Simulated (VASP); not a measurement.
Set up this calculation in VASP 6.6.1, as the native input.

- Task: single point
- Functional: LDA
- Potentials or basis: VASP PAW LDA potentials, release 64 (Rb_sv, Ca_sv, Br)
- Cutoff: 500 eV
- k mesh: 4 × 4 × 4
- Occupations: gaussian, width 0.01 eV
- Spin: no spin polarisation
- Dipole correction: no
- Further INCAR settings: ALGO = Normal; EDIFF = 1e-06; NBANDS = 28

The structure of RbCaBr3 lies in POSCAR:

```
RbCaBr3
1.0
    5.7366900000      0.0000000000      0.0000000000
    0.0000000000      5.7366900000      0.0000000000
    0.0000000000      0.0000000000      5.7366900000
Rb Ca Br
1 1 3
Direct
    0.5000000000      0.5000000000      0.5000000000
    0.0000000000      0.0000000000      0.0000000000
    0.5000000000      0.0017431655      0.0000000000
    0.0000000000      0.5000000000      0.0000000000
    0.0000000000      0.0000000000      0.5000000000
```

The input as run:

INCAR

```
SYSTEM = RbCaBr3
PREC     = Accurate       ! precision mode
ENCUT    = 500            ! plane-wave cutoff, eV
EDIFF    = 1E-6           ! SCF threshold, eV
ISMEAR   = 0              ! smearing method
SIGMA    = 0.01           ! smearing width, eV
LREAL    = .False.        ! projectors in reciprocal space
LASPH    = .True.         ! aspherical terms in the spheres
NELM     = 120            ! most SCF steps
ALGO     = Normal         ! electronic algorithm
ISIF     = 2              ! what is computed and relaxed
LWAVE    = .False.        ! write WAVECAR
LCHARG   = .False.        ! write CHGCAR
GGA      = CA             ! functional
NBANDS   = 28             ! bands
GGA_COMPAT= .False.
```

KPOINTS

```
Automatic mesh
0
Gamma
  4 4 4
  0 0 0
```

Potentials or basis: VASP PAW LDA potentials, release 64 (Rb_sv, Ca_sv, Br).

The run is started by

```bash
$ cat potpaw_LDA.64/Rb_sv/POTCAR potpaw_LDA.64/Ca_sv/POTCAR potpaw_LDA.64/Br/POTCAR > POTCAR
$ mpirun -np 1 vasp_std > vasp.out
```

It gave:

```json
{
  "Pressure": "-2.4 GPa",
  "Largest force": "0.006 eV/Å",
  "Band gap on the k mesh": "3.69 eV (least direct gap 3.98 eV)"
}
```

Run time: 100 s on 1 thread of Intel Xeon 8259CL, with other jobs on the host, peak memory 0.3 GiB.
